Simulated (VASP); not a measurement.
A run of VASP 6.6.1:

Contents of INCAR:

```
SYSTEM = GaP
PREC     = Accurate       ! precision mode
ENCUT    = 520            ! plane-wave cutoff, eV
EDIFF    = 1E-6           ! SCF threshold, eV
ISMEAR   = 0              ! smearing method
SIGMA    = 0.02           ! smearing width, eV
LREAL    = .FALSE.        ! projectors in reciprocal space
LASPH    = .TRUE.         ! aspherical terms in the spheres
NELM     = 100            ! most SCF steps
ALGO     = Normal         ! electronic algorithm
ISIF     = 2              ! what is computed and relaxed
LWAVE    = .FALSE.        ! write WAVECAR
LCHARG   = .TRUE.         ! write CHGCAR
GGA      = PE             ! functional
LELF     = .TRUE.         ! ELF
LVHAR    = .TRUE.       
NBANDS   = 26             ! bands
```

KPOINTS

```
regular mesh
0
G
  9 9 9
  0 0 0
```

POSCAR

```
GaP
1.0
    1.9423064044      1.1213911254      6.4346842810
   -1.9423064044      1.1213911254      6.4346842810
    0.0000000000     -2.2427822508      6.4346842810
Ga P
2 2
Direct
    0.4355819192      0.4355819192      0.4355819192
    0.5644180808      0.5644180808      0.5644180808
    0.0575098537      0.0575098537      0.0575098537
    0.9424901463      0.9424901463      0.9424901463
```

Potentials or basis: VASP PAW PBE potentials, release 64 (Ga_d, P).

Command:

```console
$ cat potpaw_PBE.64/Ga_d/POTCAR potpaw_PBE.64/P/POTCAR > POTCAR
$ mpirun -np 1 vasp_std > vasp.out
```

Hardware: 1 thread of Intel(R) Xeon(R) 6975P-C (Granite Rapids), on a shared host.

**Question.** Estimate the wall time of this run.

**Answer.** Wall time 4.5 min on 1 thread of Intel(R) Xeon(R) 6975P-C (Granite Rapids), on a shared host, peak memory 0.48 GiB. Counts: scf iterations 13, k points 85.
